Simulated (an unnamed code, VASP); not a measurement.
## LaCuIr4: VASP beside the unnamed code

Contents of INCAR:

```
PREC = Accurate
ENCUT = 520
EDIFF = 1E-6
ISMEAR = 0
SIGMA = 0.1
LREAL = False
LASPH = True
NELM = 80
ALGO = Normal
ISIF = 2
LWAVE = False
LCHARG = False
GGA = PE
NBANDS = 38
```

The input KPOINTS:

```
Automatic mesh
0
Gamma
  4 4 4
```

POSCAR

```
LaCuIr4
1.0
    0.0000000000      3.6051541400      3.6051541400
    3.6051541400      0.0000000000      3.6051541400
    3.6051541400      3.6051541400      0.0000000000
La Cu Ir
1 1 4
Direct
    0.0000000000      0.0000000000      0.0000000000
    0.7500000000      0.7500000000      0.7500000000
    0.8748289600      0.3750570100      0.3750570100
    0.3750570100      0.3750570100      0.3750570100
    0.3750570100      0.8748289600      0.3750570100
    0.3750570100      0.3750570100      0.8748289600
```

Input for the unnamed code:

```yaml
crystal:
  lattice:
    - [0.0, 3.60515414, 3.60515414]
    - [3.60515414, 0.0, 3.60515414]
    - [3.60515414, 3.60515414, 0.0]
  atoms:
    - { symbol: La, position: [0.0, 0.0, 0.0] }
    - { symbol: Cu, position: [0.75, 0.75, 0.75] }
    - { symbol: Ir, position: [0.87482896, 0.37505701, 0.37505701] }
    - { symbol: Ir, position: [0.37505701, 0.37505701, 0.37505701] }
    - { symbol: Ir, position: [0.37505701, 0.87482896, 0.37505701] }
    - { symbol: Ir, position: [0.37505701, 0.37505701, 0.87482896] }
basis:
  ecutwfc: 420
kpoints:
  mp_grid: { grid: [4, 4, 4] }
hamiltonian:
  xc: pbe
scf:
  occupations: { method: gaussian, width: 0.1 }
  lower_state_search: "off"
output:
  forces: true
  stress: true
  eigenvalues: true
```

Change from the starting cell: species swapped into the YbCu4Au type (F-43m, No. 216).

Alike in both runs: task single point; functional PBE; k mesh 4 × 4 × 4; occupations gaussian, width 0.1 eV; no spin polarisation.

```csv
,VASP,unnamed code
version,VASP 6.6.1,unnamed code
potentials or method,"VASP PAW PBE potentials, release 64 (La, Cu, Ir)","scalar-relativistic, plane waves, PAW"
plane-wave cutoff (eV),520,420
valence electrons in the cell,58,98
```

|  | VASP | unnamed code | unnamed code less VASP |
| --- | --- | --- | --- |
| gap on the k mesh at the Fermi level (eV) | none | none | - |
| rms of the force components (eV/Å) | 0.117 | 0.121 | +0.0041 |

Atom by atom the forces differ by 0.004 eV/Å (rms over components). A gap of «none» marks a metal or a gap that the smearing closes. VASP's potentials hold 58 valence electrons a cell and the unnamed code's 98, so a difference there can come from the potentials and not from the codes.

The k mesh is coarse, so the values compare programs but aren't converged. Spin-orbit coupling is off throughout.

Run times:

- unnamed code: 2.4 s of wall time on 1 thread of an Intel Xeon 6975P-C (Granite Rapids), started by `dft run input.yaml --threads 1 --pin off --max-ram 2560MiB --backend cpu --events-out ev --progress --plain --runs-dir out`.

Each run was timed once on a host shared with other jobs, which can slow it. A time includes anything else that the run computed. The unnamed code was a development build.
